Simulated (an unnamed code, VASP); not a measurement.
MgO: VASP beside the unnamed code

```
Mg O
1.0
     3.24489    0.00000    0.00000
    -1.62245    2.81016    0.00000
     0.00000    0.00000   28.00000
Mg O
1 1
Direct
  0.33333 0.66667 0.50000
  0.66667 0.33333 0.50000
```

Alike in both runs: functional LDA; k mesh 9 × 9 × 1; occupations gaussian, width 0.02 eV; no spin polarisation.

The unnamed code relaxed the structure, and its values are those at the end. VASP's run is a single point on that final structure, the one shown.

|  | VASP | unnamed code |
| --- | --- | --- |
| version | VASP 6.6.1 | unnamed code |
| potentials or method | VASP PAW LDA potentials, release 64 (Mg, O), cutoff 520 eV | scalar-relativistic, plane waves, PAW |
| valence electrons in the cell | 8 | 16 |

```tsv
	VASP	unnamed code	unnamed code less VASP
gap on the k mesh at the Fermi level (eV)	3.52	3.52	+0.002
least direct gap on the mesh (eV)	3.83	3.83	-0.002
```

LDA's correlation is that of Perdew and Zunger in VASP and of Perdew and Wang (1992) in the unnamed code. VASP's potentials hold 8 valence electrons a cell and the unnamed code's 16, so a difference there can come from the potentials and not from the codes. The unnamed code's warnings: structure snapped to symmetry.

Cost of the runs:

- unnamed code: 2.3 s of wall time on 4 threads of an Intel Xeon 6975P-C (Granite Rapids), started by `dft run input.yaml --threads 4 --pin off --max-ram 12288MiB --backend cpu --events-out ev --progress --plain --runs-dir out`.

Each time is that of a single run on a shared host, so it is rough. The unnamed code's time covers its whole relaxation, of 2 steps. The unnamed code was a development build.
